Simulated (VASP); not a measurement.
Here is a VASP 6.6.1 calculation.

INCAR

```
  ALGO = Normal
  DIPOL = 0.5 0.5 0.358
  EDIFF = 1E-6
  ENCUT = 400
  GGA = PE
  GGA_COMPAT = False
  IDIPOL = 3
  ISIF = 2
  ISMEAR = 0
  IVDW = 12
  LASPH = True
  LCHARG = False
  LDIPOL = True
  LREAL = False
  LWAVE = False
  NBANDS = 16
  NELM = 120
  NELMDL = -8
  PREC = Accurate
  SIGMA = 0.05
```

File KPOINTS:

```
k-points
0
Gamma
  9 9 1
```

File POSCAR:

```
AlAs
1.0
    4.0381638196      0.0000000000      0.0000000000
   -2.0190819098      3.4971524524      0.0000000000
    0.0000000000      0.0000000000     18.4172774201
Al As
2 2
Direct
    0.3333333333      0.6666666667      0.2692384220
    0.8888888889      0.1111111111      0.4716917285
    0.6666666667      0.3333333333      0.2443357885
    0.5555555556      0.4444444444      0.4467890950
```

Potentials or basis: VASP PAW PBE potentials, release 64 (Al, As).

Launch:

```sh
$ cat potpaw_PBE.64/Al/POTCAR potpaw_PBE.64/As/POTCAR > POTCAR
$ mpirun -np 1 vasp_std > vasp.out
```

Predict the dispersion energy per atom.

-0.194 eV.

What does it give for the band gap on the k mesh?

0.72 eV (least direct gap 0.83 eV).

What does it give for the largest force?

0.309 eV/Å.

Forces on the atoms (eV/Å):
```
Al   0.012 -0.007  0.104
Al   0.041 -0.024  0.135
As   0.184 -0.106 -0.225
As  -0.237  0.137 -0.014
```

Caveat: the cell differs from its parent crystal (layers slid over each other); semilocal functionals underestimate gaps, and a narrow one can read as zero.

Cost: the PBE+D3(BJ) single point behind this (4 atoms in its input) took 1.8 min (wall time) on one MPI rank of Intel Xeon 8481C. The host was shared with other jobs, which can slow a run.
